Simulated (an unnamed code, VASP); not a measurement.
**One calculation of MgSe, two programs**

```
CELL_PARAMETERS angstrom
3.45460 0.00000 0.00000
0.00000 3.45460 0.00000
0.00000 0.00000 3.45460
ATOMIC_POSITIONS crystal
Mg 0.50000 0.50000 0.50000
Se 0.00000 0.00000 0.00000
```

Change from the starting cell: species swapped into the TmRh type (Pm-3m, No. 221).

Alike in both runs: functional PBE; k mesh 4 × 4 × 4; occupations gaussian, width 0.15 eV; no spin polarisation.

The unnamed code relaxed the structure, and its values are those at the end. VASP's run is a single point on that final structure, the one shown.

|  | VASP | unnamed code |
| --- | --- | --- |
| version | VASP 6.6.1 | unnamed code |
| potentials or method | VASP PAW PBE potentials, release 64 (Mg, Se), cutoff 600 eV | scalar-relativistic, plane waves, PAW |
| valence electrons in the cell | 8 | 26 |

The unnamed code gave:

* gap on the k mesh at the Fermi level (eV): none
* pressure (GPa): 0.0

Question: Estimate VASP's values.

Answer: gap on the k mesh at the Fermi level (eV): none; pressure (GPa): -0.1.

A gap of «none» marks a metal or a gap that the smearing closes. VASP's potentials hold 8 valence electrons a cell and the unnamed code's 26, so a difference there can come from the potentials and not from the codes.

The k mesh is coarse, so the values compare programs but aren't converged.

Cost of the runs:

|  | unnamed code | VASP |
| --- | --- | --- |
| wall time | 1.1 s | not given |
| run on | 1 thread | 1 core |
| processor | AMD EPYC 9R45 (Zen 5) | Intel Xeon Platinum 8559C (Emerald Rapids) |
| launch command | `dft run input.yaml --threads 1 --pin off --max-ram 2560MiB --backend cpu --events-out ev --progress --plain --runs-dir out` | `mpirun -np 1 vasp_std > vasp.out` |

Each time is that of a single run on a host shared with other jobs, which can slow it. The unnamed code's time covers its whole relaxation, of 3 steps. The unnamed code was a development build.
